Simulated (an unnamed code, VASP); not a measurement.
One calculation of HfNb2CN2, two programs

```
CELL_PARAMETERS angstrom
3.08985 0.00000 0.00000
0.00000 3.08985 0.00000
0.00000 0.00000 8.19952
ATOMIC_POSITIONS crystal
Hf 0.50000 0.50000 0.00000
Nb 0.50000 0.00000 0.62456
Nb 0.00000 0.50000 0.37544
C 0.00000 0.00000 0.00000
N 0.50000 0.00000 0.35518
N 0.00000 0.50000 0.64482
```

Change from the starting cell: species swapped into the Zr2SiTe2As type (P-4m2, No. 115).

Alike in both runs: task relaxation of cell and atoms; functional PBE; k mesh 12 × 12 × 6; occupations gaussian, width 0.1 eV; no spin polarisation.

|  | VASP | unnamed code |
| --- | --- | --- |
| version | VASP 6.6.1 | unnamed code |
| potentials or method | VASP PAW PBE potentials, release 64 (Hf_pv, Nb_sv, C, N) | scalar-relativistic, plane waves, PAW |
| plane-wave cutoff (eV) | 600 | 420 |
| valence electrons in the cell | 50 | 66 |

|  | VASP | unnamed code | unnamed code less VASP |
| --- | --- | --- | --- |
| gap on the k mesh at the Fermi level, each at its own relaxed structure (eV) | none | none | - |
| relaxed volume (Å³/atom) | 12.89 | 12.95 | +0.062 |
| relaxed length of the cell vector where the two differ most in proportion (Å) | 8.086 | 8.121 | +0.0341 |

A gap of «none» marks a metal or a gap that the smearing closes. VASP's potentials hold 50 valence electrons a cell and the unnamed code's 66, so a difference there can come from the potentials and not from the codes.

Spin-orbit coupling is off throughout.

Run times:

- unnamed code: 9.2 min of wall time on 1 thread of an Arm Neoverse N1, started by `dft run input.yaml --threads 1 --pin off --max-ram 2560MiB --backend cpu --events-out ev --progress --plain --runs-dir out`.

Each run was timed once on a host shared with other jobs, which can slow it. The unnamed code's time covers its whole relaxation, of 8 steps. The unnamed code was a development build.
